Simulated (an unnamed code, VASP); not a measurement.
## Two plane-wave programs on Mn3Cu

```
Mn Cu
1.0
     3.70064    0.00000    0.00000
     0.00000    3.70064    0.00000
     0.00000    0.00000    3.70064
Mn Cu
3 1
Direct
  0.00000 0.50000 0.50000
  0.50000 0.00000 0.50000
  0.50000 0.50000 0.00000
  0.00000 0.00000 0.00000
```

Alike in both runs: task relaxation of cell and atoms; functional PBE; k mesh 6 × 6 × 6; occupations gaussian, width 0.1 eV; collinear spin.

|  | VASP | unnamed code |
| --- | --- | --- |
| version | VASP 6.6.1 | unnamed code |
| potentials or method | VASP PAW PBE potentials, release 64 (Mn_sv, Cu_sv_GW) | scalar-relativistic, plane waves, PAW |
| plane-wave cutoff (eV) | 820 | 420 |
| valence electrons in the cell | 64 | 64 |

|  | VASP | unnamed code | unnamed code less VASP |
| --- | --- | --- | --- |
| gap on the k mesh at the Fermi level, each at its own relaxed structure (eV) | none | none | - |
| net moment per atom (μB) | 0.45 | 0.47 | +0.014 |
| size of the moment on the site where the two differ most (μB) | 0.59 | 0.62 | +0.032 |
| relaxed volume (Å³/atom) | 10.99 | 11.04 | +0.056 |
| relaxed length of the cell vector where the two differ most in proportion (Å) | 3.529 | 3.535 | +0.0060 |

Site moments also hang on the region over which each program counts them. A gap of «none» marks a metal or a gap that the smearing closes. The unnamed code's warnings: seeded moment not kept.

Time and hardware:

- unnamed code: 73 s of wall time on 1 thread of an Intel Xeon Platinum 8375C (Ice Lake), started by `dft run input.yaml --threads 1 --pin off --max-ram 2560MiB --backend cpu --events-out ev --progress --plain --runs-dir out`.

Each run was timed once on a shared host, so it is rough. The unnamed code's time covers its whole relaxation, of 7 steps. The unnamed code was a development build. These times show the scale of the cost.
